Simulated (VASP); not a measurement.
A run of VASP 6.6.1 is set up as follows.

POSCAR

```
CsCl
1.0
    3.9580800000      0.0000000000      0.0000000000
    0.0000000000      3.9580800000      0.0000000000
    0.0000000000      0.0000000000      4.2879200000
Cs Cl
1 1
Direct
    0.0000000000      0.0000000000      0.0000000000
    0.5000000000      0.5000000000      0.5000000000
```

The input INCAR.step1:

```
SYSTEM = CsCl
  ALGO = Normal
  EDIFF = 1E-5
  ENCUT = 550
  GGA = PE
  GGA_COMPAT = .FALSE.
  ISMEAR = 0
  LASPH = .TRUE.
  LCHARG = .FALSE.
  LREAL = .FALSE.
  LWAVE = .TRUE.
  NBANDS = 15
  NELM = 120
  PREC = Accurate
  SIGMA = 0.05
```

File INCAR.step2:

```
SYSTEM = CsCl
  ALGO = Normal
  EDIFF = 1E-6
  ENCUT = 550
  GGA_COMPAT = .FALSE.
  ISIF = 2
  ISMEAR = 0
  ISTART = 1
  LASPH = .TRUE.
  LCHARG = .FALSE.
  LMIXTAU = .TRUE.
  LREAL = .FALSE.
  LWAVE = .FALSE.
  METAGGA = R2SCAN
  NBANDS = 15
  NELM = 120
  PREC = Accurate
  SIGMA = 0.05
```

Contents of KPOINTS:

```
k-points
0
G
  6 6 6
  0 0 0
```

Potentials or basis: VASP PAW PBE potentials, release 64 (Cs_sv, Cl).

Run with:

```console
$ cat potpaw_PBE.64/Cs_sv/POTCAR potpaw_PBE.64/Cl/POTCAR > POTCAR
$ cp INCAR.step1 INCAR
$ mpirun -np 1 vasp_std > vasp.out
$ cp INCAR.step2 INCAR
$ mpirun -np 1 vasp_std > vasp.out
```

Task: What does it give for the band gap on the k mesh?

Result: 5.60 eV.

Task: What does it give for the pressure?

Result: 1.2 GPa.

Stress tensor (GPa, compression positive):
```
 1.98  0.00  0.00
 0.00  1.98  0.00
 0.00  0.00 -0.36
```

Caveat: the cell differs from its parent crystal (strain -0.040 along x and y, +0.040 along z); the PAW data sets were made with another functional, which shifts forces and pressure a little; spin-orbit coupling is left out, which moves the levels of the heavy elements. A k mesh can miss the band edges.

Run time: the r2SCAN single point behind this (2 atoms in its input) took 3.5 min (wall time) on one MPI rank of Intel Xeon 8259CL. The host was shared with other jobs, which can slow a run.
